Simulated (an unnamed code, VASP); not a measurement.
# BaTe: VASP beside the unnamed code

File INCAR:

```
  ALGO = Normal
  EDIFF = 1E-7
  ENCUT = 520
  GGA = PE
  ISIF = 2
  ISMEAR = 0
  LASPH = T
  LCHARG = T
  LELF = T
  LREAL = F
  LVHAR = T
  LWAVE = F
  NBANDS = 42
  NELM = 100
  PREC = Accurate
  SIGMA = 0.1
```

File KPOINTS:

```
k-points
0
Gamma
  6 6 1
```

The input POSCAR:

```
BaTe
1.0
    4.9416168000      0.0000000000      0.0000000000
   -2.4708084000      4.2795657000      0.0000000000
    0.0000000000      0.0000000000     16.8018275000
Ba Te
4 4
Direct
    0.6666667000      0.3333333000      0.8771430000
    0.3333333000      0.6666667000      0.1228570000
    0.3333333000      0.6666667000      0.3771430000
    0.6666667000      0.3333333000      0.6228570000
    0.0000000000      0.0000000000      0.0000000000
    0.0000000000      0.0000000000      0.5000000000
    0.6666667000      0.3333333000      0.2500000000
    0.3333333000      0.6666667000      0.7500000000
```

Input for the unnamed code:

```yaml
crystal:
  lattice:
    - [4.9416168, 0.0, 0.0]
    - [-2.4708084, 4.2795657, 0.0]
    - [0.0, 0.0, 16.8018275]
  atoms:
    - { symbol: Ba, position: [0.6666667, 0.3333333, 0.877143] }
    - { symbol: Ba, position: [0.3333333, 0.6666667, 0.122857] }
    - { symbol: Ba, position: [0.3333333, 0.6666667, 0.377143] }
    - { symbol: Ba, position: [0.6666667, 0.3333333, 0.622857] }
    - { symbol: Te, position: [0.0, 0.0, 0.0] }
    - { symbol: Te, position: [0.0, 0.0, 0.5] }
    - { symbol: Te, position: [0.6666667, 0.3333333, 0.25] }
    - { symbol: Te, position: [0.3333333, 0.6666667, 0.75] }
basis:
  ecutwfc: 420
kpoints:
  mp_grid: { grid: [6, 6, 1] }
hamiltonian:
  xc: pbe
scf:
  occupations: { method: gaussian, width: 0.1 }
  lower_state_search: "off"
output:
  forces: true
  stress: true
  eigenvalues: true
```

Alike in both runs: task single point; functional PBE; k mesh 6 × 6 × 1; occupations gaussian, width 0.1 eV; no spin polarisation.

|  | VASP | unnamed code |
| --- | --- | --- |
| version | VASP 6.6.1 | unnamed code |
| potentials or method | VASP PAW PBE potentials, release 64 (Ba_sv, Te) | scalar-relativistic, plane waves, PAW |
| plane-wave cutoff (eV) | 520 | 420 |
| valence electrons in the cell | 64 | 104 |

|  | VASP | unnamed code | unnamed code less VASP |
| --- | --- | --- | --- |
| gap on the k mesh at the Fermi level (eV) | 1.64 | 1.72 | +0.076 |
| least direct gap on the mesh (eV) | 2.01 | 2.06 | +0.050 |
| pressure (GPa) | 0.3 | 0.0 | -0.31 |

VASP's potentials hold 64 valence electrons a cell and the unnamed code's 104, so a difference there can come from the potentials and not from the codes.

Spin-orbit coupling is off throughout.

Run times:

- unnamed code: 2.2 s of wall time on 4 threads of an Arm Neoverse V2, started by `dft run input.yaml --threads 4 --pin off --max-ram 8192MiB --backend cpu --events-out ev --progress --plain --runs-dir out`.

Each run was timed once on a host shared with other jobs, which can slow it. A run may also have computed things that aren't shown. The unnamed code was a development build. These times show the scale of the cost.
